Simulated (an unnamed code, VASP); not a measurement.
**Two plane-wave programs on AlNi**

```
Al Ni
1.0
     2.02120   -2.02115    0.00000
     2.02120    2.02115    0.00000
     0.00000    0.00000    2.86887
Al Ni
1 1
Direct
  0.98006 0.00000 0.99338
  0.50917 0.50000 0.50304
```

Change from the starting cell: mode 4 frozen in at -0.057 Å and mode 6 at -0.019 Å (largest displacements).

Alike in both runs: task single point; functional PBEsol; k mesh 16 × 16 × 16; occupations gaussian, width 0.15 eV; no spin polarisation.

|  | VASP | unnamed code |
| --- | --- | --- |
| version | VASP 6.6.1 | unnamed code |
| potentials or method | VASP PAW PBE potentials, release 64 (Al, Ni) | scalar-relativistic, plane waves, PAW |
| plane-wave cutoff (eV) | 520 | 520 |
| valence electrons in the cell | 13 | 21 |

The unnamed code gave:

| Item | Value |
| --- | --- |
| gap on the k mesh at the Fermi level (eV) | none |
| pressure (GPa) | 0.5 |
| traceless stress, the component that is largest in VASP (GPa) | -0.25 |
| rms of the force components (eV/Å) | 0.316 |

Q: Estimate VASP's values.

A: gap on the k mesh at the Fermi level (eV): none; pressure (GPa): 0.8; traceless stress, the component that is largest in VASP (GPa): -0.25; rms of the force components (eV/Å): 0.318.

VASP's potentials were made for PBE, not for PBEsol, and the unnamed code warns of the same on its side. Atom by atom the forces differ by 0.003 eV/Å (rms over components). A gap of «none» marks a metal or a gap that the smearing closes. With one functional, cell and mesh, what is left measures potentials, basis and numerics. VASP's potentials hold 13 valence electrons a cell and the unnamed code's 21, so a difference there can come from the potentials and not from the codes. The unnamed code's warnings: near symmetry operations not taken.

Time and hardware:

|  | VASP | unnamed code |
| --- | --- | --- |
| wall time | not given | 12 s |
| run on | 1 core | 4 threads |
| processor | Intel Xeon Platinum 8488C (Sapphire Rapids) | Intel Xeon 6975P-C (Granite Rapids) |
| launch command | `mpirun -np 1 vasp_std > vasp.out` | `dft run input.yaml --threads 4 --pin off --max-ram 8192MiB --backend cpu --events-out ev --progress --plain --runs-dir out` |

Each time is that of a single run on a host shared with other jobs, which can slow it. A time includes anything else that the run computed. The unnamed code was a development build.
